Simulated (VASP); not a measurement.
# WSe2 in VASP: single point with PBEsol+D4

Aim: the single point of WSe2 with PBEsol+D4.

Everything below comes from runs of VASP 6.6.1. Logs are shortened: lines on timing, memory, paths and dates and some standing lists are left out, and cuts for length are marked.

**1. The cell of the first run**

The cell holds a slab with vacuum, 3 atoms: a = 3.261 Å, b = 3.261 Å, c = 26.160 Å, α = 90.00°, β = 90.00°, γ = 120.00°.

**2. Single point, PBEsol+D4**

INCAR

```
ALGO     = Normal         # electronic algorithm
DIPOL    = 0.5 0.5 0.363
EDIFF    = 1E-6           # SCF threshold, eV
ENCUT    = 400            # plane-wave cutoff, eV
GGA      = PS             # functional
GGA_COMPAT= False        
IDIPOL   = 3            
ISIF     = 2              # what is computed and relaxed
ISMEAR   = 0              # smearing method
IVDW     = 13             # dispersion correction
LASPH    = True           # aspherical terms in the spheres
LCHARG   = False          # write CHGCAR
LDIPOL   = True         
LREAL    = False          # projectors in reciprocal space
LWAVE    = False          # write WAVECAR
NBANDS   = 20             # bands
NELM     = 120            # most SCF steps
NELMDL   = -8           
PREC     = Accurate       # precision mode
SIGMA    = 0.04           # smearing width, eV
```

KPOINTS

```
k-points
0
Gamma
  12 12 1
```

POSCAR

```
WSe2
1.0
    3.2612051016      0.0000000000      0.0000000000
   -1.6306025508      2.8242864650      0.0000000000
    0.0000000000      0.0000000000     26.1600000000
Se W
2 1
Direct
    0.6666666667      0.3333333333      0.2986473524
    0.6666666667      0.3333333333      0.4264555466
    0.3333333333      0.6666666667      0.3626251546
```

Potentials or basis: VASP PAW PBE potentials, release 64 (Se, W_sv).

Started as:

```
$ cat potpaw_PBE.64/Se/POTCAR potpaw_PBE.64/W_sv/POTCAR > POTCAR
$ mpirun -np 1 vasp_std > vasp.out
```

OUTCAR:

```text
EDIFF = 1E-6
   ENCUT = 400
   GGA = PS
   ISIF = 2
   ISMEAR = 0
   IVDW = 13
   LASPH = True
   LREAL = False
   NELM = 120
   NELMDL = -8
   PREC = Accurate

 ion  position               nearest neighbor table
   1  0.667  0.333  0.299-   3 2.52   3 2.52   3 2.52
   2  0.667  0.333  0.426-   3 2.52   3 2.52   3 2.52
   3  0.333  0.667  0.363-   2 2.52   2 2.52   2 2.52   1 2.52   1 2.52   1 2.52

  LATTYP: Found a hexagonal cell.
 ALAT       =     3.2612051016
 C/A-ratio  =     8.0215745974

  Lattice vectors:

 A1 = (   3.2612051016,   0.0000000000,   0.0000000000)
 A2 = (  -1.6306025508,   2.8242864650,   0.0000000000)
 A3 = (   0.0000000000,   0.0000000000,  26.1600000000)

Analysis of symmetry for initial positions (statically):
=====================================================================
 Subroutine PRICEL returns:
 Original cell was already a primitive cell.

 Routine SETGRP: Setting up the symmetry group for a
 hexagonal supercell.

 Subroutine GETGRP returns: Found  6 space group operations
 (whereof  6 operations were pure point group operations)
 out of a pool of 24 trial point group operations.

The static configuration has the point symmetry C_3v.

Analysis of symmetry for dynamics (positions and initial velocities):
=====================================================================
 Subroutine PRICEL returns:
 Original cell was already a primitive cell.

 Routine SETGRP: Setting up the symmetry group for a
 hexagonal supercell.

 Subroutine GETGRP returns: Found  6 space group operations
 (whereof  6 operations were pure point group operations)
 out of a pool of 24 trial point group operations.

The dynamic configuration has the point symmetry C_3v.

 Subroutine INISYM returns: Found  6 space group operations
 (whereof  6 operations are pure point group operations),
 and found     1 'primitive' translations

----------------------------------------------------------------------------------------

                                     Primitive cell

  volume of cell :     240.9487

  direct lattice vectors                    reciprocal lattice vectors
     3.261205102  0.000000000  0.000000000     0.306635115  0.177035866  0.000000000
    -1.630602551  2.824286465  0.000000000     0.000000000  0.354071732  0.000000000
     0.000000000  0.000000000 26.160000000     0.000000000  0.000000000  0.038226300

  length of vectors
     3.261205102  3.261205102 26.160000000     0.354071732  0.354071732  0.038226300

  position of ions in fractional coordinates (direct lattice)
     0.666666667  0.333333333  0.298647352
     0.666666667  0.333333333  0.426455547
     0.333333333  0.666666667  0.362625155

  ion indices of the primitive-cell ions
   primitive index   ion index
                 1           1
                 2           2
                 3           3

----------------------------------------------------------------------------------------

 KPOINTS: k-points

Automatic generation of k-mesh.
 Grid dimensions read from file:
 generate k-points for:   12   12    1

 Generating k-lattice:

  Cartesian coordinates                     Fractional coordinates (reciprocal lattice)
     0.025552926  0.014752989  0.000000000     0.083333333  0.000000000  0.000000000
     0.000000000  0.029505978  0.000000000     0.000000000  0.083333333  0.000000000
     0.000000000  0.000000000  0.038226300     0.000000000  0.000000000  1.000000000

  Length of vectors
     0.029505978  0.029505978  0.038226300

  Shift w.r.t. Gamma in fractional coordinates (k-lattice)
     0.000000000  0.000000000  0.000000000

 Subroutine IBZKPT returns following result:
 ===========================================

 Found     19 irreducible k-points:

 Following reciprocal coordinates:
            Coordinates               Weight
  0.000000  0.000000  0.000000      1.000000
  0.083333  0.000000  0.000000      6.000000
  0.166667  0.000000  0.000000      6.000000
  0.250000  0.000000  0.000000      6.000000
  0.333333  0.000000  0.000000      6.000000
  0.416667  0.000000  0.000000      6.000000
[... 11 lines left out ...]
  0.333333  0.250000  0.000000     12.000000
  0.333333  0.333333  0.000000      2.000000
   k-points           NKPTS =     19   k-points in BZ     NKDIM =     19   number of bands    NBANDS=     20
   number of dos      NEDOS =    301   number of ions     NIONS =      3
   total plane-waves  NPLWV = 103680
   dimension x,y,z NGX =    24 NGY =   24 NGZ =  180
   dimension x,y,z NGXF=    48 NGYF=   48 NGZF=  360
   ions per type =               2   1
   NGX,Y,Z   is equivalent  to a cutoff of  12.23, 12.23, 11.44 a.u.
   NGXF,Y,Z  is equivalent  to a cutoff of  24.47, 24.47, 22.88 a.u.
 SYSTEM =  unknown system
   PREC   = accura    normal or accurate (medium, high low for compatibility)
   ISTART =      0    job   : 0-new  1-cont  2-samecut
   ICHARG =      2    charge: 1-file 2-atom 10-const
   ISPIN  =      1    spin polarized calculation?
   LNONCOLLINEAR =      F non collinear calculations
   LSORBIT =      F    spin-orbit coupling
   LASPH  =      T    aspherical Exc in radial PAW
   ENCUT  =  400.0 eV  29.40 Ry    5.42 a.u.   5.32  5.32 42.66*2*pi/ulx,y,z
   NELM   =    120;   NELMIN=  2; NELMDL= -8     # of ELM steps
   EDIFF  = 0.1E-05   stopping-criterion for ELM
   LREAL  =      F    real-space projection
   EDIFFG = 0.1E-04   stopping-criterion for IOM
   NSW    =      0    number of steps for IOM
   IBRION =     -1    ionic relax: 0-MD 1-quasi-New 2-CG
   NFREE  =      0    steps in history (QN), initial steepest desc. (CG)
   ISIF   =      2    stress and relaxation
   ISYM   =      2    0-nonsym 1-usesym 2-fastsym
   POTIM  = 0.5000    time-step for ionic-motion
   TEBEG  =    0.0;   TEEND  =   0.0 temperature during run
   PSTRESS=    0.0 pullay stress
   NELECT =      26.0000    total number of electrons
   NUPDOWN=      -1.0000    fix difference up-down
   EMIN   =  10.00;   EMAX   =-10.00  energy-range for DOS
   EFERMI =   0.00;   METHOD = LEGACY
   ISMEAR =     0;   SIGMA  =   0.04  broadening in eV -4-tet -1-fermi 0-gaus
   EFERMI_NEDOS =   21; number of points for ismear=-14 and -15
   IALGO  =     38    algorithm
   IMIX   =      4    mixing-type and parameters
     AMIX     =   0.40;   BMIX     =  1.00
     AMIX_MAG =   1.60;   BMIX_MAG =  1.00
  volume/ion in A,a.u.               =      80.32       542.00
  Fermi-wavevector in a.u.,A,eV,Ry     =   0.779395  1.472843  8.264953  0.607457
  Thomas-Fermi vector in A             =   1.882490
   LORBIT       =      0    0 simple, 1 ext, 2 COOP (PROOUT), +10 PAW based schemes
   GGA     = PS    functional components
   LHFCALC =     F    Hartree Fock is set to
   AEXX    =    0.0000 exact exchange contribution
   IVDW    =    13    specifies the selected vdW correction
   LEPSILON=     F    determine dielectric tensor
   LRPA    =     F    only Hartree local field effects (RPA)
 non-spin polarized calculation
 Gauss-broadening in eV      SIGMA  =   0.04
  energy-cutoff  :      400.00
  volume of cell :      240.95
 maximum number of plane-waves:      4407
 NGX is ok and might be reduce to    24
   NGX = 11   NGY = 11   NGZ = 85

 dipolmoment           0.000000      0.000000     -0.000000 electrons x Angstroem

 number of electron      25.9999996 magnetization

 dipolmoment           0.000000      0.000000      0.000185 electrons x Angstroem

 Free energy of the ion-electron system (eV)
  ---------------------------------------------------
  ext. energy  EPLUGINS =         0.00000000
  ---------------------------------------------------
  free energy    TOTEN  =       -23.23202669 eV

  energy without entropy =      -23.23202669  energy(sigma->0) =      -23.23202669

 E-fermi :  -2.1670     XC(G=0):  -3.1121

 val. band max:       -2.3717952550   @ k =   0.3333   0.3333   0.0000
 cond. band min:      -0.6823602587   @ k =   0.1667   0.1667   0.0000
 fundamental gap:      1.6894349963
 Fermi energy:        -2.1669649074

 k-point     1 :       0.0000    0.0000    0.0000
  band No.  band energies     occupation
      1     -76.3001      2.00000
      2     -40.5737      2.00000
      3     -40.4146      2.00000
      4     -40.4146      2.00000
      5     -17.3127      2.00000
      6     -16.0001      2.00000
[... 12 lines left out ...]
     19       2.4652      0.00000
     20       2.8042      0.00000

 k-point     2 :       0.0833    0.0000    0.0000
  band No.  band energies     occupation
      1     -76.2993      2.00000
      2     -40.5703      2.00000
      3     -40.4323      2.00000
      4     -40.4187      2.00000
      5     -17.2029      2.00000
      6     -15.9452      2.00000
[... 12 lines left out ...]
     19       2.6061      0.00000
     20       2.9943      0.00000

 k-point     3 :       0.1667    0.0000    0.0000
  band No.  band energies     occupation
      1     -76.2971      2.00000
      2     -40.5610      2.00000
      3     -40.4802      2.00000
      4     -40.4300      2.00000
      5     -16.8880      2.00000
      6     -15.7880      2.00000
[... 12 lines left out ...]
     19       3.0048      0.00000
     20       3.4156      0.00000

 k-point     4 :       0.2500    0.0000    0.0000
  band No.  band energies     occupation
      1     -76.2941      2.00000
      2     -40.5484      2.00000
      3     -40.5449      2.00000
      4     -40.4452      2.00000
      5     -16.4128      2.00000
      6     -15.5532      2.00000
[... 314 lines left out ...]
 k-point    18 :       0.3333    0.2500    0.0000
  band No.  band energies     occupation
      1     -76.2871      2.00000
      2     -40.6279      2.00000
      3     -40.5502      2.00000
      4     -40.5183      2.00000
      5     -14.9690      2.00000
      6     -14.8464      2.00000
[... 12 lines left out ...]
     19       4.8189      0.00000
     20       6.1133      0.00000

 k-point    19 :       0.3333    0.3333    0.0000
  band No.  band energies     occupation
      1     -76.2867      2.00000
      2     -40.6078      2.00000
      3     -40.5810      2.00000
      4     -40.5166      2.00000
      5     -14.8731      2.00000
      6     -14.7952      2.00000
[... 12 lines left out ...]
     19       4.1893      0.00000
     20       6.3532      0.00000

------------------------ aborting loop because EDIFF is reached ----------------------------------------

 vacuum level on the upper side and lower side of the slab       (xc-potential included)        -0.006        -0.009

  DFT-D4 for vdW energy calculation

  Edisp (eV):   -0.57964

  FORCE on cell =-STRESS in cart. coord.  units (eV):
  Direction    XX          YY          ZZ          XY          YZ          ZX
  --------------------------------------------------------------------------------------
  -------------------------------------------------------------------------------------
  Total      -0.13419    -0.13419     0.30002     0.00000     0.00000     0.00000
  in kB      -0.89230    -0.89230     1.99498     0.00000     0.00000     0.00000
  external pressure =        0.07 kB  Pullay stress =        0.00 kB

 VOLUME and BASIS-vectors are now :
 -----------------------------------------------------------------------------
  energy-cutoff  :      400.00
  volume of cell :      240.95
      direct lattice vectors                 reciprocal lattice vectors
     3.261205102  0.000000000  0.000000000     0.306635115  0.177035866  0.000000000
    -1.630602551  2.824286465  0.000000000     0.000000000  0.354071732  0.000000000
     0.000000000  0.000000000 26.160000000     0.000000000  0.000000000  0.038226300

 POSITION                                       TOTAL-FORCE (eV/Angst)
 -----------------------------------------------------------------------------------
      1.63060      0.94143      7.81261        -0.000000      0.000000     -0.066691
      1.63060      0.94143     11.15608        -0.000000      0.000000      0.125384
     -0.00000      1.88286      9.48627         0.000000     -0.000000     -0.058693
 -----------------------------------------------------------------------------------
    total drift:                                0.000000     -0.000000      0.000105

  FREE ENERGIE OF THE ION-ELECTRON SYSTEM (eV)
  ---------------------------------------------------
  free  energy   TOTEN  =       -23.8116636574 eV

  energy  without entropy=      -23.8116636574  energy(sigma->0) =      -23.81166366

 vacuum level on the upper side and lower side of the slab         2.761         2.757
```

Wall time 95 s (1 thread of Intel Xeon (Emerald Rapids), shared host); peak memory 0.32 GiB.

Results:

```yaml
Free_energy: -23.8117 eV
Largest_force: 0.125 eV/Å
Band_gap_on_the_k_mesh: 1.69 eV (least direct gap 1.72 eV)
Dispersion_energy_per_atom: -0.193 eV
```

Forces on the atoms (eV/Å):
```
Se   0.000  0.000 -0.067
Se   0.000  0.000  0.125
W    0.000  0.000 -0.059
```

Caveat: the PAW data sets were made with another functional, which shifts forces and pressure a little; spin-orbit coupling is left out, which moves the levels of the heavy elements.
